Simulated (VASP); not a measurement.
## ZnO2: single point with PBEsol

Crystal: ZnO2.

```
Zn O
1.0
     4.99445    0.00000    0.00000
     0.00000    4.99445    0.00000
     0.00000    0.00000    4.99445
Zn O
4 8
Cartesian
  0.0000 2.4972 2.4972
  2.4972 2.4972 0.0000
  2.4972 0.0000 2.4972
  0.0000 0.0000 0.0000
  2.0600 0.4372 4.5572
  0.4372 4.5572 2.0600
  4.5572 2.0600 0.4372
  2.9344 2.9344 2.9344
  2.0600 2.0600 2.0600
  0.4372 2.9344 4.5572
  4.5572 0.4372 2.9344
  2.9344 4.5572 0.4372
```

```
Program                : VASP 6.6.1
Task                   : single point
Functional             : PBEsol
Potentials or basis    : VASP PAW PBE potentials, release 64 (Zn, O_h)
Cutoff                 : 1340 eV
k mesh                 : 6 × 6 × 6
Occupations            : gaussian, width 0.05 eV
Spin                   : no spin polarisation
Dipole correction      : no
Further INCAR settings : ALGO = Normal; EDIFF = 1e-06; NBANDS = 60
```

```
Pressure               : -10.6 GPa
Largest force          : 0.481 eV/Å
Band gap on the k mesh : 1.97 eV (least direct gap 2.11 eV)
```

Forces on the atoms (eV/Å):
```
Zn   0.000  0.000  0.000
Zn   0.000  0.000  0.000
Zn   0.000  0.000  0.000
Zn   0.000  0.000  0.000
O    0.278 -0.278  0.278
O   -0.278  0.278  0.278
O    0.278  0.278 -0.278
O   -0.278 -0.278 -0.278
O    0.278  0.278  0.278
O   -0.278 -0.278  0.278
O    0.278 -0.278 -0.278
O   -0.278  0.278 -0.278
```

Levels at points of the mesh, in eV from the valence-band top:
| k point | band 45 | band 46 | band 47 | band 48 | band 49 | band 50 | band 51 | band 52 |
| --- | --- | --- | --- | --- | --- | --- | --- | --- |
| (0.00, 0.00, 0.00) | -0.27 | -0.27 | 0.00 | 0.00 | 2.51 | 3.01 | 3.01 | 3.01 |
| (0.50, 0.00, 0.00) | -1.24 | -1.24 | -0.18 | -0.18 | 2.26 | 2.26 | 3.04 | 3.04 |
| (0.50, 0.50, 0.00) | -1.23 | -1.23 | -1.23 | -1.23 | 2.71 | 2.71 | 2.71 | 2.71 |
| (0.50, 0.50, 0.50) | -1.87 | -1.87 | -1.87 | -1.87 | 3.24 | 3.24 | 3.24 | 3.24 |

It took 7.2 min on 1 thread of Intel(R) Xeon(R) 6975P-C (Granite Rapids) (shared host), peak memory 0.82 GiB.

Caveat: the cell stands under tension; the PAW data sets were made with another functional, which shifts forces and pressure a little. A k mesh can miss the band edges.
